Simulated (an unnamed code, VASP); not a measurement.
## CrO2: VASP beside the unnamed code

File INCAR:

```
  PREC = Accurate
  ENCUT = 600
  EDIFF = 1E-7
  ISMEAR = 0
  SIGMA = 0.1
  LREAL = F
  LASPH = T
  NELM = 150
  ALGO = Normal
  ISIF = 3
  LWAVE = F
  LCHARG = F
  ISPIN = 2
  MAGMOM = 1.94 0 0
  LORBIT = 11
  LMAXMIX = 4
  GGA = PE
  IBRION = 2
  NSW = 100
  EDIFFG = -0.05
```

KPOINTS

```
regular mesh
0
Gamma
  12 12 4
```

Contents of POSCAR:

```
CrO2
1.0
    2.8314000000      0.0000000000      0.0000000000
   -1.4157000000      2.4520643283      0.0000000000
    0.0000000000      0.0000000000      4.5443900107
Cr O
1 2
Direct
    0.0000000000      0.0000000000      0.0000000000
    0.3333333333      0.6666666667      0.2458404764
    0.6666666667      0.3333333333      0.7541595236
```

Input for the unnamed code:

```yaml
crystal:
  lattice:
    - [2.8314, 0.0, 0.0]
    - [-1.4157, 2.4520643283, 0.0]
    - [0.0, 0.0, 4.5443900107]
  atoms:
    - { symbol: Cr, position: [0.0, 0.0, 0.0], spin: 1.94 }
    - { symbol: O, position: [0.3333333333, 0.6666666667, 0.2458404764] }
    - { symbol: O, position: [0.6666666667, 0.3333333333, 0.7541595236] }
basis:
  ecutwfc: 420
kpoints:
  mp_grid: { grid: [12, 12, 4] }
hamiltonian:
  xc: pbe
scf:
  occupations: { method: gaussian, width: 0.1 }
output:
  forces: true
  stress: true
  eigenvalues: true
  populations: true
magnetization:
  spin_polarized: true
relax:
  adjacent_minimum: "off"
  f_tol: 0.05
  max_steps: 80
  cell: { stress_tol: 0.5 }
```

Alike in both runs: task relaxation of cell and atoms; functional PBE; k mesh 12 × 12 × 4; occupations gaussian, width 0.1 eV; collinear spin.

|  | VASP | unnamed code |
| --- | --- | --- |
| version | VASP 6.6.1 | unnamed code |
| potentials or method | VASP PAW PBE potentials, release 64 (Cr_pv, O), cutoff 600 eV | scalar-relativistic, plane waves, PAW |
| valence electrons in the cell | 24 | 26 |

VASP gave:

```
gap on the k mesh at the Fermi level, each at its own relaxed structure (eV)  : none
net moment per atom (μB)                                                      : 0.67
size of the moment on the site where the two differ most (μB)                 : 2.08
relaxed volume (Å³/atom)                                                      : 12.18
relaxed length of the cell vector where the two differ most in proportion (Å) : 5.034
```

Q: Estimate the unnamed code's values.

A: gap on the k mesh at the Fermi level, each at its own relaxed structure (eV): none; net moment per atom (μB): 0.67; size of the moment on the site where the two differ most (μB): 1.74; relaxed volume (Å³/atom): 12.29; relaxed length of the cell vector where the two differ most in proportion (Å): 5.081.

Site moments also hang on the region over which each program counts them. A gap of «none» marks a metal or a gap that the smearing closes. VASP's potentials hold 24 valence electrons a cell and the unnamed code's 26, so a difference there can come from the potentials and not from the codes.

Noted on VASP's run: the volume moved by over 15 %.

How long it took:

- unnamed code: 60 s of wall time on 1 thread of an Arm Neoverse V2, started by `dft run input.yaml --threads 1 --pin off --max-ram 2560MiB --backend cpu --events-out ev --progress --plain --runs-dir out`.

Each run was timed once on a host shared with other jobs, which can slow it. The unnamed code's time covers its whole relaxation, of 12 steps. The unnamed code was a development build.
